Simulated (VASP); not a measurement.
# SmTa3Cl2 (R-3m) in VASP: single point with PBE

Aim: the single point of SmTa3Cl2 with PBE.

Program: VASP 6.6.1. These are calculated values, not measurements. Logs are shortened: lines on timing, memory, paths and dates and some standing lists are left out, and cuts for length are marked.

## 1. The cell of the first run

It takes space group R-3m (No. 166, trigonal). Conventional cell: a = 5.465 Å, b = 5.465 Å, c = 16.998 Å, α = 90.00°, β = 90.00°, γ = 120.00°. Sm (site symmetry -3m) has 6 Ta at 3.24 Å and 6 Cl at 3.24 Å within 4.3 Å. Ta (site symmetry 2/m) has 2 Cl at 2.61 Å and 4 Ta at 2.73 Å and 2 Sm at 3.24 Å within 3.4 Å. Within 3.5 Å of Cl (site symmetry 3m) lie 3 Ta at 2.61 Å and 3 Sm at 3.24 Å and 3 Cl at 3.50 Å.

The cell was built from a structure type or drawn by symmetry, and may not be a known phase.

## 2. Single point, PBE

File INCAR:

```
SYSTEM = SmTa3Cl2
  PREC = Accurate
  ENCUT = 500
  EDIFF = 1E-6
  ISMEAR = 0
  SIGMA = 0.2
  LREAL = .FALSE.
  LASPH = .TRUE.
  NELM = 200
  ALGO = Normal
  ISIF = 2
  LWAVE = .FALSE.
  LCHARG = .TRUE.
  GGA = PE
  LELF = .TRUE.
  LVHAR = .TRUE.
  NBANDS = 38
  GGA_COMPAT = .FALSE.
  LMAXMIX = 6
```

File KPOINTS:

```
Automatic mesh
0
G
  4 4 4
  0 0 0
```

File POSCAR:

```
SmTa3Cl2
1.0
    2.7324834703      1.5776000671      5.6659401952
   -2.7324834703      1.5776000671      5.6659401952
    0.0000000000     -3.1552001342      5.6659401952
Sm Ta Cl
1 3 2
Direct
    0.0000000000      0.0000000000      0.0000000000
    0.0000000000      0.5000000000      0.0000000000
    0.5000000000      0.0000000000      0.0000000000
    0.0000000000      0.0000000000      0.5000000000
    0.7109148150      0.7109148150      0.7109148150
    0.2890851850      0.2890851850      0.2890851850
```

Potentials or basis: VASP PAW PBE potentials, release 64 (Sm_3, Ta_pv, Cl), 4f in core.

Launch:

```bash
cat potpaw_PBE.64/Sm_3/POTCAR potpaw_PBE.64/Ta_pv/POTCAR potpaw_PBE.64/Cl/POTCAR > POTCAR
mpirun -np 1 vasp_std > vasp.out
```

OUTCAR:

```text
SYSTEM = SmTa3Cl2
   PREC = Accurate
   ENCUT = 500
   EDIFF = 1E-6
   ISMEAR = 0
   LREAL = .FALSE.
   LASPH = .TRUE.
   NELM = 200
   ISIF = 2
   GGA = PE

 ion  position               nearest neighbor table
   1  0.000  0.000  0.000-   4 3.24   4 3.24   2 3.24   3 3.24   2 3.24   3 3.24
   2  0.000  0.500  0.000-   5 2.61   6 2.61   4 2.73   4 2.73   3 2.73   3 2.73   1 3.24   1 3.24

   3  0.500  0.000  0.000-   5 2.61   6 2.61   4 2.73   4 2.73   2 2.73   2 2.73   1 3.24   1 3.24

   4  0.000  0.000  0.500-   5 2.61   6 2.61   2 2.73   3 2.73   2 2.73   3 2.73   1 3.24   1 3.24

   5  0.711  0.711  0.711-   4 2.61   3 2.61   2 2.61
   6  0.289  0.289  0.289-   4 2.61   3 2.61   2 2.61

  LATTYP: Found a trigonal (rhomboedric) cell.
 ALAT       =     6.4852267642
 COS(alpha) =     0.6449457219

  Lattice vectors:

 A1 = (   2.7324834703,   1.5776000671,   5.6659401952)
 A2 = (  -2.7324834703,   1.5776000671,   5.6659401952)
 A3 = (   0.0000000000,  -3.1552001342,   5.6659401952)

Analysis of symmetry for initial positions (statically):
=====================================================================
 Subroutine PRICEL returns:
 Original cell was already a primitive cell.

 Routine SETGRP: Setting up the symmetry group for a
 trigonal (rhombohedral) supercell.

 Subroutine GETGRP returns: Found 12 space group operations
 (whereof 12 operations were pure point group operations)
 out of a pool of 12 trial point group operations.

The static configuration has the point symmetry D_3d.

Analysis of symmetry for dynamics (positions and initial velocities):
=====================================================================
 Subroutine PRICEL returns:
 Original cell was already a primitive cell.

 Routine SETGRP: Setting up the symmetry group for a
 trigonal (rhombohedral) supercell.

 Subroutine GETGRP returns: Found 12 space group operations
 (whereof 12 operations were pure point group operations)
 out of a pool of 12 trial point group operations.

The dynamic configuration has the point symmetry D_3d.

 Subroutine INISYM returns: Found 12 space group operations
 (whereof 12 operations are pure point group operations),
 and found     1 'primitive' translations

----------------------------------------------------------------------------------------

                                     Primitive cell

  volume of cell :     146.5473

  direct lattice vectors                    reciprocal lattice vectors
     2.732483470  1.577600067  5.665940195     0.182983724  0.105645702  0.058831072
    -2.732483470  1.577600067  5.665940195    -0.182983724  0.105645702  0.058831072
     0.000000000 -3.155200134  5.665940195     0.000000000 -0.211291404  0.058831072

  length of vectors
     6.485226764  6.485226764  6.485226764     0.219328868  0.219328868  0.219328868

  position of ions in fractional coordinates (direct lattice)
     0.000000000  0.000000000  0.000000000
     1.000000000  0.500000000  0.000000000
     0.500000000  1.000000000  0.000000000
     0.000000000  0.000000000  0.500000000
     0.710914815  0.710914815  0.710914815
     0.289085185  0.289085185  0.289085185

  ion indices of the primitive-cell ions
   primitive index   ion index
                 1           1
                 2           2
                 3           3
                 4           4
                 5           5
                 6           6

----------------------------------------------------------------------------------------

 KPOINTS: Automatic mesh

Automatic generation of k-mesh.
 Grid dimensions read from file:
 generate k-points for:    4    4    4

 Generating k-lattice:

  Cartesian coordinates                     Fractional coordinates (reciprocal lattice)
     0.045745931  0.026411426  0.014707768     0.250000000 -0.000000000  0.000000000
    -0.045745931  0.026411426  0.014707768    -0.000000000  0.250000000  0.000000000
     0.000000000 -0.052822851  0.014707768     0.000000000  0.000000000  0.250000000

  Length of vectors
     0.054832217  0.054832217  0.054832217

  Shift w.r.t. Gamma in fractional coordinates (k-lattice)
     0.000000000  0.000000000  0.000000000

 Subroutine IBZKPT returns following result:
 ===========================================

 Found     13 irreducible k-points:

 Following reciprocal coordinates:
            Coordinates               Weight
  0.000000  0.000000  0.000000      1.000000
  0.250000  0.000000  0.000000      6.000000
  0.500000  0.000000  0.000000      3.000000
  0.250000  0.250000  0.000000      6.000000
  0.500000  0.250000  0.000000     12.000000
 -0.250000  0.250000  0.000000      6.000000
  0.500000  0.500000  0.000000      3.000000
  0.250000  0.250000  0.250000      2.000000
  0.500000  0.250000  0.250000      6.000000
 -0.250000  0.250000  0.250000      6.000000
  0.500000  0.500000  0.250000      6.000000
 -0.250000  0.500000  0.250000      6.000000
  0.500000  0.500000  0.500000      1.000000
   k-points           NKPTS =     13   k-points in BZ     NKDIM =     13   number of bands    NBANDS=     38
   number of dos      NEDOS =    301   number of ions     NIONS =      6
   total plane-waves  NPLWV = 110592
   dimension x,y,z NGX =    48 NGY =   48 NGZ =   48
   dimension x,y,z NGXF=    96 NGYF=   96 NGZF=   96
   ions per type =               1   3   2
   NGX,Y,Z   is equivalent  to a cutoff of  12.30, 12.30, 12.30 a.u.
   NGXF,Y,Z  is equivalent  to a cutoff of  24.61, 24.61, 24.61 a.u.
 SYSTEM =  SmTa3Cl2
   PREC   = accura    normal or accurate (medium, high low for compatibility)
   ISTART =      0    job   : 0-new  1-cont  2-samecut
   ICHARG =      2    charge: 1-file 2-atom 10-const
   ISPIN  =      1    spin polarized calculation?
   LNONCOLLINEAR =      F non collinear calculations
   LSORBIT =      F    spin-orbit coupling
   LASPH  =      T    aspherical Exc in radial PAW
   ENCUT  =  500.0 eV  36.75 Ry    6.06 a.u.  11.82 11.82 11.82*2*pi/ulx,y,z
   NELM   =    200;   NELMIN=  2; NELMDL= -5     # of ELM steps
   EDIFF  = 0.1E-05   stopping-criterion for ELM
   LREAL  =      F    real-space projection
   EDIFFG = 0.1E-04   stopping-criterion for IOM
   NSW    =      0    number of steps for IOM
   IBRION =     -1    ionic relax: 0-MD 1-quasi-New 2-CG
   NFREE  =      0    steps in history (QN), initial steepest desc. (CG)
   ISIF   =      2    stress and relaxation
   ISYM   =      2    0-nonsym 1-usesym 2-fastsym
   POTIM  = 0.5000    time-step for ionic-motion
   TEBEG  =    0.0;   TEEND  =   0.0 temperature during run
   PSTRESS=    0.0 pullay stress
   NELECT =      58.0000    total number of electrons
   NUPDOWN=      -1.0000    fix difference up-down
   EMIN   =  10.00;   EMAX   =-10.00  energy-range for DOS
   EFERMI =   0.00;   METHOD = LEGACY
   ISMEAR =     0;   SIGMA  =   0.20  broadening in eV -4-tet -1-fermi 0-gaus
   EFERMI_NEDOS =   21; number of points for ismear=-14 and -15
   IALGO  =     38    algorithm
   IMIX   =      4    mixing-type and parameters
     AMIX     =   0.40;   BMIX     =  1.00
     AMIX_MAG =   1.60;   BMIX_MAG =  1.00
  volume/ion in A,a.u.               =      24.42       164.82
  Fermi-wavevector in a.u.,A,eV,Ry     =   1.201964  2.271383 19.656587  1.444718
  Thomas-Fermi vector in A             =   2.337759
   LORBIT       =      0    0 simple, 1 ext, 2 COOP (PROOUT), +10 PAW based schemes
   GGA     = PE    functional components
   LHFCALC =     F    Hartree Fock is set to
   AEXX    =    0.0000 exact exchange contribution
   IVDW    =     0    specifies the selected vdW correction
   LEPSILON=     F    determine dielectric tensor
   LRPA    =     F    only Hartree local field effects (RPA)
 non-spin polarized calculation
 Gauss-broadening in eV      SIGMA  =   0.20
  energy-cutoff  :      500.00
  volume of cell :      146.55
 maximum number of plane-waves:      3747
   NGX = 23   NGY = 23   NGZ = 23

 number of electron      57.9999997 magnetization

 Free energy of the ion-electron system (eV)
  ---------------------------------------------------
  ext. energy  EPLUGINS =         0.00000000
  ---------------------------------------------------
  free energy    TOTEN  =       -41.56344222 eV

  energy without entropy =      -41.45771603  energy(sigma->0) =      -41.51057912

 E-fermi :   4.4545     XC(G=0): -10.1275

 val. band max:        4.3912122222   @ k =  -0.2500   0.2500   0.0000
 cond. band min:       4.4594528099   @ k =   0.5000   0.5000   0.0000
 fundamental gap:      0.0682405877
 Fermi energy:         4.4544554329

 k-point     1 :       0.0000    0.0000    0.0000
  band No.  band energies     occupation
      1     -37.1799      2.00000
      2     -31.0137      2.00000
      3     -30.3965      2.00000
      4     -30.3965      2.00000
      5     -30.3023      2.00000
      6     -30.1655      2.00000
[... 30 lines left out ...]
     37       7.5717      0.00000
     38       7.9977      0.00000

 k-point     2 :       0.2500    0.0000    0.0000
  band No.  band energies     occupation
      1     -37.1800      2.00000
      2     -30.8760      2.00000
      3     -30.3934      2.00000
      4     -30.3162      2.00000
      5     -30.2560      2.00000
      6     -30.1772      2.00000
[... 30 lines left out ...]
     37       6.9538      0.00000
     38       7.6630      0.00000

 k-point     3 :       0.5000    0.0000    0.0000
  band No.  band energies     occupation
      1     -37.1802      2.00000
      2     -30.7092      2.00000
      3     -30.3908      2.00000
      4     -30.2520      2.00000
      5     -30.2501      2.00000
      6     -30.0122      2.00000
[... 30 lines left out ...]
     37       6.8890      0.00000
     38       7.0863      0.00000

 k-point     4 :       0.2500    0.2500    0.0000
  band No.  band energies     occupation
      1     -37.1803      2.00000
      2     -30.8760      2.00000
      3     -30.3935      2.00000
      4     -30.3162      2.00000
      5     -30.2540      2.00000
      6     -30.1778      2.00000
[... 30 lines left out ...]
     37       7.1205      0.00000
     38       7.2262      0.00000

 k-point     5 :       0.5000    0.2500    0.0000
  band No.  band energies     occupation
      1     -37.1804      2.00000
      2     -30.6755      2.00000
      3     -30.4339      2.00000
      4     -30.2517      2.00000
      5     -30.1913      2.00000
      6     -30.1815      2.00000
[... 30 lines left out ...]
     37       6.7010      0.00000
     38       6.8928      0.00000

 k-point     6 :      -0.2500    0.2500    0.0000
  band No.  band energies     occupation
      1     -37.1802      2.00000
      2     -30.6755      2.00000
      3     -30.4337      2.00000
      4     -30.2518      2.00000
      5     -30.1910      2.00000
      6     -30.1837      2.00000
[... 30 lines left out ...]
     37       6.6211      0.00000
     38       6.7117      0.00000

 k-point     7 :       0.5000    0.5000    0.0000
  band No.  band energies     occupation
      1     -37.1807      2.00000
      2     -30.7092      2.00000
      3     -30.3915      2.00000
      4     -30.2517      2.00000
      5     -30.2469      2.00000
      6     -30.0102      2.00000
[... 30 lines left out ...]
     37       6.3425      0.00000
     38       6.7190      0.00000

 k-point     8 :       0.2500    0.2500    0.2500
  band No.  band energies     occupation
      1     -37.1807      2.00000
      2     -31.0137      2.00000
      3     -30.3965      2.00000
      4     -30.3965      2.00000
      5     -30.2987      2.00000
      6     -30.1653      2.00000
[... 30 lines left out ...]
     37       7.5550      0.00000
     38       7.9622      0.00000

 k-point     9 :       0.5000    0.2500    0.2500
  band No.  band energies     occupation
      1     -37.1808      2.00000
      2     -30.8761      2.00000
      3     -30.3933      2.00000
      4     -30.3162      2.00000
      5     -30.2522      2.00000
      6     -30.1767      2.00000
[... 30 lines left out ...]
     37       7.1393      0.00000
     38       7.2354      0.00000

 k-point    10 :      -0.2500    0.2500    0.2500
  band No.  band energies     occupation
      1     -37.1804      2.00000
      2     -30.7092      2.00000
      3     -30.3912      2.00000
      4     -30.2519      2.00000
      5     -30.2485      2.00000
      6     -30.0112      2.00000
[... 30 lines left out ...]
     37       6.7757      0.00000
     38       6.8516      0.00000

 k-point    11 :       0.5000    0.5000    0.2500
  band No.  band energies     occupation
      1     -37.1811      2.00000
      2     -30.8761      2.00000
      3     -30.3935      2.00000
      4     -30.3162      2.00000
      5     -30.2502      2.00000
      6     -30.1774      2.00000
[... 30 lines left out ...]
     37       6.8348      0.00000
     38       7.1959      0.00000

 k-point    12 :      -0.2500    0.5000    0.2500
  band No.  band energies     occupation
      1     -37.1807      2.00000
      2     -30.6755      2.00000
      3     -30.4340      2.00000
      4     -30.2516      2.00000
      5     -30.1914      2.00000
      6     -30.1795      2.00000
[... 30 lines left out ...]
     37       6.8913      0.00000
     38       6.9225      0.00000

 k-point    13 :       0.5000    0.5000    0.5000
  band No.  band energies     occupation
      1     -37.1815      2.00000
      2     -31.0137      2.00000
      3     -30.3965      2.00000
      4     -30.3965      2.00000
      5     -30.2950      2.00000
      6     -30.1651      2.00000
[... 30 lines left out ...]
     37       7.4519      0.00000
     38       7.6754      0.00000

------------------------ aborting loop because EDIFF is reached ----------------------------------------

  FORCE on cell =-STRESS in cart. coord.  units (eV):
  Direction    XX          YY          ZZ          XY          YZ          ZX
  --------------------------------------------------------------------------------------
  -------------------------------------------------------------------------------------
  Total        0.0661360      0.0661360      0.4508262      0.0000000      0.0000000      0.0000000
  in kB        0.7230540      0.7230540      4.9288090      0.0000000      0.0000000      0.0000000
  external PRESSURE =       2.1249723 kB  Pullay stress =       0.0000000 kB

 VOLUME and BASIS-vectors are now :
 -----------------------------------------------------------------------------
  energy-cutoff  :      500.00
  volume of cell :      146.55
      direct lattice vectors                 reciprocal lattice vectors
     2.732483470  1.577600067  5.665940195     0.182983724  0.105645702  0.058831072
    -2.732483470  1.577600067  5.665940195    -0.182983724  0.105645702  0.058831072
     0.000000000 -3.155200134  5.665940195     0.000000000 -0.211291404  0.058831072

 POSITION                                       TOTAL-FORCE (eV/Angst)
 -----------------------------------------------------------------------------------
      0.00000      0.00000      0.00000        -0.000000      0.000000      0.000000
     -1.36624      0.78880      2.83297         0.000000     -0.000000     -0.000000
      1.36624      0.78880      2.83297         0.000000      0.000000      0.000000
      0.00000     -1.57760      2.83297         0.000000      0.000000      0.000000
      0.00000      0.00000     12.08400        -0.000000     -0.000000      0.025780
      0.00000      0.00000      4.91382        -0.000000      0.000000     -0.025780
 -----------------------------------------------------------------------------------
    total drift:                                0.000000     -0.000000      0.000000

  FREE ENERGIE OF THE ION-ELECTRON SYSTEM (eV)
  ---------------------------------------------------
  free  energy   TOTEN  =       -41.5634422182 eV

  energy  without entropy=      -41.4577160290  energy(sigma->0) =      -41.51057912
```

Wall time 1.9 min (1 thread of Intel Xeon 6975P-C (Granite Rapids), shared host); peak memory 0.35 GiB.

What came out:

```yaml
Free_energy: -41.5634 eV
Pressure: 0.2 GPa
Largest_force: 0.026 eV/Å
Band_gap_on_the_k_mesh: zero (bands 29 and 30 overlap by 0.96 eV)
```

Forces in eV/Å, atoms in the order of the input:
```
Sm   0.000  0.000  0.000
Ta   0.000  0.000  0.000
Ta   0.000  0.000  0.000
Ta   0.000  0.000  0.000
Cl   0.000  0.000  0.026
Cl   0.000  0.000 -0.026
```

Stress tensor (GPa, compression positive):
```
0.07 0.00 0.00
0.00 0.07 0.00
0.00 0.00 0.49
```

Levels at points of the mesh, in eV from the Fermi level:
```csv
k point,band 27,band 28,band 29,band 30,band 31,band 32
"(0.00, 0.00, 0.00)",-1.71,-1.71,0.90,0.94,0.94,1.64
"(0.50, 0.00, 0.00)",-0.74,-0.24,-0.08,0.08,0.29,0.30
"(0.50, 0.50, 0.00)",-0.51,-0.51,-0.48,0.01,0.13,0.38
"(0.50, 0.50, 0.50)",-1.11,-1.11,-0.63,0.57,0.57,1.59
```

Caveat: spin-orbit coupling is left out, which moves the levels of the heavy elements; the 4f electrons are frozen in the core, so they carry no moment and show no levels; the run has no spin polarisation.
